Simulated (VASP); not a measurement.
Here is a VASP 6.6.1 calculation.

Contents of INCAR:

```
PREC = Accurate ; ENCUT = 550
EDIFF = 1E-7 ; ISMEAR = 0
SIGMA = 0.1 ; LREAL = F
LASPH = T ; NELM = 120
ALGO = Normal ; ISIF = 3
LWAVE = F ; LCHARG = F
GGA = PS ; IBRION = 2
NSW = 80 ; EDIFFG = -0.015
GGA_COMPAT = F ; NELMIN = 4
KPAR = 8
```

Contents of KPOINTS:

```
Automatic mesh
0
Gamma
  12 12 8
```

Contents of POSCAR:

```
Ti
1.0
    2.2576450261     -3.9103558907      0.0000000000
   -4.5152900523      0.0000000000      0.0000000000
    0.0000000000      0.0000000000     -5.5975872971
Ti
6
Direct
    0.0000000000      1.0000000000      0.5000000000
    0.0000000000      1.0000000000      0.0000000000
    0.3333333333      0.6666666667      0.2500000000
    0.3333333333      0.6666666667      0.7500000000
    0.6666666667      0.3333333333      0.2500000000
    0.6666666667      0.3333333333      0.7500000000
```

Potentials or basis: VASP PAW PBE potentials, release 64 (Ti_sv).

Launch:

```bash
$ cat potpaw_PBE.64/Ti_sv/POTCAR > POTCAR
$ mpirun -np 8 vasp_std > vasp.out
```

**Question.** What does it give for the relaxed cell?

**Answer.** a = 4.512 Å, b = 4.512 Å, c = 5.594 Å, α = 90.00°, β = 90.00°, γ = 120.00°.

**Question.** Predict the space group after relaxing (to 0.1 Å).

**Answer.** P6/mmm (No. 191).

The path:
| step | energy change (eV) | largest force (eV/Å) | pressure (GPa) | volume (Å³) |
| --- | --- | --- | --- | --- |
| 1 | 0.0000 | 0.0000 | -0.26 | 98.83 |
| 2 | -0.0001 | 0.0000 | 0.20 | 98.45 |
| 3 | -0.0002 | 0.0000 | 0.00 | 98.61 |

Caveat: the PAW data sets were made with another functional, which shifts forces and pressure a little.

Cost: the PBEsol cell relaxation behind this (6 atoms in its input) needed 2.5 min (wall time) on 8 MPI ranks of Intel Xeon Platinum 8259CL (Skylake/Cascade Lake). The host was shared with other jobs, which can slow a run.
